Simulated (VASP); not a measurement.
# Al2In3Sb2P (P-3m1) in VASP: single point with PBE

Aim: the single point of Al2In3Sb2P with PBE.

All numbers are computed with VASP 6.6.1; they aren't measurements. Logs are shortened: lines on timing, memory, paths and dates and some standing lists are left out, and cuts for length are marked.

### 1 The cell of the first run

It takes space group P-3m1 (No. 164, trigonal). Conventional cell: a = 3.768 Å, b = 3.768 Å, c = 15.762 Å, α = 90.00°, β = 90.00°, γ = 120.00°. Within 3.6 Å of Al (site symmetry 3m) lie 3 P at 2.57 Å and 3 Sb at 2.90 Å and 3 Al at 3.51 Å. In (site symmetry 3m) has 3 Sb at 3.14 Å and 9 In at 3.18 to 3.77 Å and 1 Al at 4.18 Å within 4.2 Å. In (site symmetry -3m) has 12 In at 3.18 to 3.77 Å within 4.2 Å. Sb (site symmetry 3m) has 3 Al at 2.90 Å and 3 In at 3.14 Å and 6 Sb at 3.77 Å and 3 P at 3.95 Å within 4.0 Å. Within 3.4 Å of P (site symmetry -3m) lie 6 Al at 2.57 Å.

### 2 Single point, PBE

File INCAR:

```
PREC = Accurate
ENCUT = 500
EDIFF = 1E-6
ISMEAR = 0
SIGMA = 0.2
LREAL = False
LASPH = True
NELM = 120
ALGO = Normal
ISIF = 2
LWAVE = False
LCHARG = True
GGA = PE
LELF = True
LVHAR = True
NBANDS = 40
GGA_COMPAT = False
```

File KPOINTS:

```
regular mesh
0
Gamma
  6 6 2
```

File POSCAR:

```
Al2In3Sb2P
1.0
    3.7676934505      0.0000000000      0.0000000000
   -1.8838467253      3.2629182418      0.0000000000
    0.0000000000      0.0000000000     15.7621857215
Al In Sb P
2 3 2 1
Direct
    0.6666666667      0.3333333333      0.9127266491
    0.3333333333      0.6666666667      0.0872733509
    0.6666666667      0.3333333333      0.6472765800
    1.0000000000      0.0000000000      0.5000000000
    0.3333333333      0.6666666667      0.3527234200
    0.6666666667      0.3333333333      0.2091350114
    0.3333333333      0.6666666667      0.7908649886
    1.0000000000      0.0000000000      0.0000000000
```

Potentials or basis: VASP PAW PBE potentials, release 64 (Al, In_d, Sb, P).

The run is started by

```sh
$ cat potpaw_PBE.64/Al/POTCAR potpaw_PBE.64/In_d/POTCAR potpaw_PBE.64/Sb/POTCAR potpaw_PBE.64/P/POTCAR > POTCAR
$ mpirun -np 1 vasp_std > vasp.out
```

OUTCAR:

```text
PREC = Accurate
   ENCUT = 500
   EDIFF = 1E-6
   ISMEAR = 0
   LREAL = False
   LASPH = True
   NELM = 120
   ISIF = 2
   GGA = PE

 ion  position               nearest neighbor table
   1  0.667  0.333  0.913-   8 2.57   8 2.57   8 2.57   7 2.90   7 2.90   7 2.90
   2  0.333  0.667  0.087-   8 2.57   8 2.57   8 2.57   6 2.90   6 2.90   6 2.90
   3  0.667  0.333  0.647-   7 3.14   7 3.14   7 3.14   4 3.18   4 3.18   4 3.18
   4  0.000  0.000  0.500-   3 3.18   5 3.18   3 3.18   5 3.18   3 3.18   5 3.18
   5  0.333  0.667  0.353-   6 3.14   6 3.14   6 3.14   4 3.18   4 3.18   4 3.18
   6  0.667  0.333  0.209-   2 2.90   2 2.90   2 2.90   5 3.14   5 3.14   5 3.14
   7  0.333  0.667  0.791-   1 2.90   1 2.90   1 2.90   3 3.14   3 3.14   3 3.14
   8  0.000  0.000  0.000-   1 2.57   2 2.57   1 2.57   2 2.57   1 2.57   2 2.57

  LATTYP: Found a hexagonal cell.
 ALAT       =     3.7676934505
 C/A-ratio  =     4.1835106620

  Lattice vectors:

 A1 = (   3.7676934505,   0.0000000000,   0.0000000000)
 A2 = (  -1.8838467253,   3.2629182418,   0.0000000000)
 A3 = (   0.0000000000,   0.0000000000,  15.7621857215)

Analysis of symmetry for initial positions (statically):
=====================================================================
 Subroutine PRICEL returns:
 Original cell was already a primitive cell.

 Routine SETGRP: Setting up the symmetry group for a
 hexagonal supercell.

 Subroutine GETGRP returns: Found 12 space group operations
 (whereof 12 operations were pure point group operations)
 out of a pool of 24 trial point group operations.

The static configuration has the point symmetry D_3d.

Analysis of symmetry for dynamics (positions and initial velocities):
=====================================================================
 Subroutine PRICEL returns:
 Original cell was already a primitive cell.

 Routine SETGRP: Setting up the symmetry group for a
 hexagonal supercell.

 Subroutine GETGRP returns: Found 12 space group operations
 (whereof 12 operations were pure point group operations)
 out of a pool of 24 trial point group operations.

The dynamic configuration has the point symmetry D_3d.

 Subroutine INISYM returns: Found 12 space group operations
 (whereof 12 operations are pure point group operations),
 and found     1 'primitive' translations

----------------------------------------------------------------------------------------

                                     Primitive cell

  volume of cell :     193.7752

  direct lattice vectors                    reciprocal lattice vectors
     3.767693450  0.000000000  0.000000000     0.265414374  0.153237060  0.000000000
    -1.883846725  3.262918242  0.000000000     0.000000000  0.306474121  0.000000000
     0.000000000  0.000000000 15.762185721     0.000000000  0.000000000  0.063442978

  length of vectors
     3.767693450  3.767693451 15.762185721     0.306474121  0.306474121  0.063442978

  position of ions in fractional coordinates (direct lattice)
     0.666666667  0.333333333  0.912726649
     0.333333333  0.666666667  0.087273351
     0.666666667  0.333333333  0.647276580
     0.000000000  0.000000000  0.500000000
     0.333333333  0.666666667  0.352723420
     0.666666667  0.333333333  0.209135011
     0.333333333  0.666666667  0.790864989
     0.000000000  0.000000000  0.000000000

  ion indices of the primitive-cell ions
   primitive index   ion index
                 1           1
                 2           2
                 3           3
                 4           4
                 5           5
                 6           6
                 7           7
                 8           8

----------------------------------------------------------------------------------------

 KPOINTS: regular mesh

Automatic generation of k-mesh.
 Grid dimensions read from file:
 generate k-points for:    6    6    2

 Generating k-lattice:

  Cartesian coordinates                     Fractional coordinates (reciprocal lattice)
     0.044235729  0.025539510  0.000000000     0.166666667  0.000000000  0.000000000
     0.000000000  0.051079020  0.000000000     0.000000000  0.166666667  0.000000000
     0.000000000  0.000000000  0.031721489     0.000000000  0.000000000  0.500000000

  Length of vectors
     0.051079020  0.051079020  0.031721489

  Shift w.r.t. Gamma in fractional coordinates (k-lattice)
     0.000000000  0.000000000  0.000000000

 Subroutine IBZKPT returns following result:
 ===========================================

 Found     14 irreducible k-points:

 Following reciprocal coordinates:
            Coordinates               Weight
  0.000000  0.000000  0.000000      1.000000
  0.166667  0.000000  0.000000      6.000000
  0.333333  0.000000  0.000000      6.000000
  0.500000  0.000000  0.000000      3.000000
  0.166667  0.166667  0.000000      6.000000
  0.333333  0.166667  0.000000     12.000000
  0.333333  0.333333  0.000000      2.000000
  0.000000  0.000000  0.500000      1.000000
  0.166667  0.000000  0.500000      6.000000
  0.333333  0.000000  0.500000      6.000000
  0.500000  0.000000  0.500000      3.000000
  0.166667  0.166667  0.500000      6.000000
  0.333333  0.166667  0.500000     12.000000
  0.333333  0.333333  0.500000      2.000000
   k-points           NKPTS =     14   k-points in BZ     NKDIM =     14   number of bands    NBANDS=     40
   number of dos      NEDOS =    301   number of ions     NIONS =      8
   total plane-waves  NPLWV =  94080
   dimension x,y,z NGX =    28 NGY =   28 NGZ =  120
   dimension x,y,z NGXF=    56 NGYF=   56 NGZF=  240
   ions per type =               2   3   2   1
   NGX,Y,Z   is equivalent  to a cutoff of  12.35, 12.35, 12.66 a.u.
   NGXF,Y,Z  is equivalent  to a cutoff of  24.71, 24.71, 25.31 a.u.
 SYSTEM =  unknown system
   PREC   = accura    normal or accurate (medium, high low for compatibility)
   ISTART =      0    job   : 0-new  1-cont  2-samecut
   ICHARG =      2    charge: 1-file 2-atom 10-const
   ISPIN  =      1    spin polarized calculation?
   LNONCOLLINEAR =      F non collinear calculations
   LSORBIT =      F    spin-orbit coupling
   LASPH  =      T    aspherical Exc in radial PAW
   ENCUT  =  500.0 eV  36.75 Ry    6.06 a.u.   6.87  6.87 28.74*2*pi/ulx,y,z
   NELM   =    120;   NELMIN=  2; NELMDL= -5     # of ELM steps
   EDIFF  = 0.1E-05   stopping-criterion for ELM
   LREAL  =      F    real-space projection
   EDIFFG = 0.1E-04   stopping-criterion for IOM
   NSW    =      0    number of steps for IOM
   IBRION =     -1    ionic relax: 0-MD 1-quasi-New 2-CG
   NFREE  =      0    steps in history (QN), initial steepest desc. (CG)
   ISIF   =      2    stress and relaxation
   ISYM   =      2    0-nonsym 1-usesym 2-fastsym
   POTIM  = 0.5000    time-step for ionic-motion
   TEBEG  =    0.0;   TEEND  =   0.0 temperature during run
   PSTRESS=    0.0 pullay stress
   NELECT =      60.0000    total number of electrons
   NUPDOWN=      -1.0000    fix difference up-down
   EMIN   =  10.00;   EMAX   =-10.00  energy-range for DOS
   EFERMI =   0.00;   METHOD = LEGACY
   ISMEAR =     0;   SIGMA  =   0.20  broadening in eV -4-tet -1-fermi 0-gaus
   EFERMI_NEDOS =   21; number of points for ismear=-14 and -15
   IALGO  =     38    algorithm
   IMIX   =      4    mixing-type and parameters
     AMIX     =   0.40;   BMIX     =  1.00
     AMIX_MAG =   1.60;   BMIX_MAG =  1.00
  volume/ion in A,a.u.               =      24.22       163.46
  Fermi-wavevector in a.u.,A,eV,Ry     =   1.107539  2.092946 16.689498  1.226644
  Thomas-Fermi vector in A             =   2.244055
   LORBIT       =      0    0 simple, 1 ext, 2 COOP (PROOUT), +10 PAW based schemes
   GGA     = PE    functional components
   LHFCALC =     F    Hartree Fock is set to
   AEXX    =    0.0000 exact exchange contribution
   IVDW    =     0    specifies the selected vdW correction
   LEPSILON=     F    determine dielectric tensor
   LRPA    =     F    only Hartree local field effects (RPA)
 non-spin polarized calculation
 Gauss-broadening in eV      SIGMA  =   0.20
  energy-cutoff  :      500.00
  volume of cell :      193.78
 maximum number of plane-waves:      4946
 NGX is ok and might be reduce to    28

 number of electron      59.9999995 magnetization

 Free energy of the ion-electron system (eV)
  ---------------------------------------------------
  ext. energy  EPLUGINS =         0.00000000
  ---------------------------------------------------
  free energy    TOTEN  =       -29.05273083 eV

  energy without entropy =      -28.97695404  energy(sigma->0) =      -29.01484244

 E-fermi :   7.1617     XC(G=0):  -9.9347

 val. band max:        7.1356751922   @ k =   0.3333   0.0000   0.0000
 cond. band min:       7.1703799199   @ k =   0.5000   0.0000   0.0000
 fundamental gap:      0.0347047277
 Fermi energy:         7.1616886101

 k-point     1 :       0.0000    0.0000    0.0000
  band No.  band energies     occupation
      1      -7.6474      2.00000
      2      -7.6474      2.00000
      3      -7.5748      2.00000
      4      -7.5439      2.00000
      5      -7.5439      2.00000
      6      -7.4766      2.00000
[... 32 lines left out ...]
     39      12.6285      0.00000
     40      12.6285      0.00000

 k-point     2 :       0.1667    0.0000    0.0000
  band No.  band energies     occupation
      1      -7.6534      2.00000
      2      -7.6399      2.00000
      3      -7.5769      2.00000
      4      -7.5486      2.00000
      5      -7.5123      2.00000
      6      -7.4760      2.00000
[... 32 lines left out ...]
     39      11.9751      0.00000
     40      12.2640      0.00000

 k-point     3 :       0.3333    0.0000    0.0000
  band No.  band energies     occupation
      1      -7.6625      2.00000
      2      -7.6357      2.00000
      3      -7.5945      2.00000
      4      -7.5690      2.00000
      5      -7.4883      2.00000
      6      -7.4518      2.00000
[... 32 lines left out ...]
     39      10.9763      0.00000
     40      11.3719      0.00000

 k-point     4 :       0.5000    0.0000    0.0000
  band No.  band energies     occupation
      1      -7.6710      2.00000
      2      -7.6385      2.00000
      3      -7.5986      2.00000
      4      -7.5569      2.00000
      5      -7.5328      2.00000
      6      -7.4788      2.00000
[... 32 lines left out ...]
     39      10.5610      0.00000
     40      11.0207      0.00000
[... 342 lines left out ...]
     39      11.3033      0.00000
     40      12.0599      0.00000

 k-point    13 :       0.3333    0.1667    0.5000
  band No.  band energies     occupation
      1      -7.6597      2.00000
      2      -7.6368      2.00000
      3      -7.5797      2.00000
      4      -7.5594      2.00000
      5      -7.4989      2.00000
      6      -7.4690      2.00000
[... 32 lines left out ...]
     39      11.6400      0.00000
     40      11.7142      0.00000

 k-point    14 :       0.3333    0.3333    0.5000
  band No.  band energies     occupation
      1      -7.6474      2.00000
      2      -7.6474      2.00000
      3      -7.5814      2.00000
      4      -7.5007      2.00000
      5      -7.5007      2.00000
      6      -7.4629      2.00000
[... 32 lines left out ...]
     39      10.4115      0.00000
     40      12.5543      0.00000

------------------------ aborting loop because EDIFF is reached ----------------------------------------

  FORCE on cell =-STRESS in cart. coord.  units (eV):
  Direction    XX          YY          ZZ          XY          YZ          ZX
  --------------------------------------------------------------------------------------
  -------------------------------------------------------------------------------------
  Total        0.4800779      0.4800779     -0.4511915     -0.0000000     -0.0000000      0.0000000
  in kB        3.9693928      3.9693928     -3.7305536     -0.0000000     -0.0000000      0.0000000
  external PRESSURE =       1.4027440 kB  Pullay stress =       0.0000000 kB

 VOLUME and BASIS-vectors are now :
 -----------------------------------------------------------------------------
  energy-cutoff  :      500.00
  volume of cell :      193.78
      direct lattice vectors                 reciprocal lattice vectors
     3.767693450  0.000000000  0.000000000     0.265414374  0.153237060  0.000000000
    -1.883846725  3.262918242  0.000000000     0.000000000  0.306474121  0.000000000
     0.000000000  0.000000000 15.762185721     0.000000000  0.000000000  0.063442978

 POSITION                                       TOTAL-FORCE (eV/Angst)
 -----------------------------------------------------------------------------------
      1.88385      1.08764     14.38657         0.000000     -0.000000      0.048498
     -0.00000      2.17528      1.37562        -0.000000      0.000000     -0.048498
      1.88385      1.08764     10.20249         0.000000     -0.000000      0.147360
      0.00000      0.00000      7.88109        -0.000000      0.000000      0.000000
     -0.00000      2.17528      5.55969         0.000000      0.000000     -0.147360
      1.88385      1.08764      3.29642        -0.000000     -0.000000     -0.030841
     -0.00000      2.17528     12.46576        -0.000000      0.000000      0.030841
      0.00000      0.00000      0.00000        -0.000000      0.000000      0.000000
 -----------------------------------------------------------------------------------
    total drift:                                0.000000     -0.000000      0.000000

  FREE ENERGIE OF THE ION-ELECTRON SYSTEM (eV)
  ---------------------------------------------------
  free  energy   TOTEN  =       -29.0527308329 eV

  energy  without entropy=      -28.9769540450  energy(sigma->0) =      -29.01484244
```

Wall time 3.9 min (1 thread of Intel Xeon 8481C, shared host); peak memory 0.35 GiB.

Results:

```yaml
Free_energy: -29.0527 eV
Pressure: 0.1 GPa
Largest_force: 0.147 eV/Å
Band_gap_on_the_k_mesh: zero (bands 30 and 31 overlap by 2.72 eV)
```

Forces on the atoms (eV/Å):
```
Al   0.000  0.000  0.048
Al   0.000  0.000 -0.048
In   0.000  0.000  0.147
In   0.000  0.000  0.000
In   0.000  0.000 -0.147
Sb   0.000  0.000 -0.031
Sb   0.000  0.000  0.031
P    0.000  0.000  0.000
```

Stress tensor (GPa, compression positive):
```
 0.40  0.00  0.00
 0.00  0.40  0.00
 0.00  0.00 -0.37
```

Levels at points of the mesh, in eV from the Fermi level:
```csv
k point,band 27,band 28,band 29,band 30,band 31,band 32,band 33,band 34
"(0.00, 0.00, 0.00)",1.49,1.49,1.69,1.69,2.12,3.00,3.20,3.20
"(0.50, 0.00, 0.00)",-1.95,-1.44,-1.43,-1.17,-0.38,0.01,0.85,1.43
"(0.00, 0.00, 0.50)",1.40,1.49,1.49,1.69,1.69,2.61,3.20,3.20
"(0.50, 0.00, 0.50)",-2.77,-2.37,-0.48,-0.41,-0.28,0.05,0.54,0.71
```

Caveat: spin-orbit coupling is left out, which moves the levels of the heavy elements.

The gap in the log of VASP goes by the Fermi energy; the results here count the filled bands.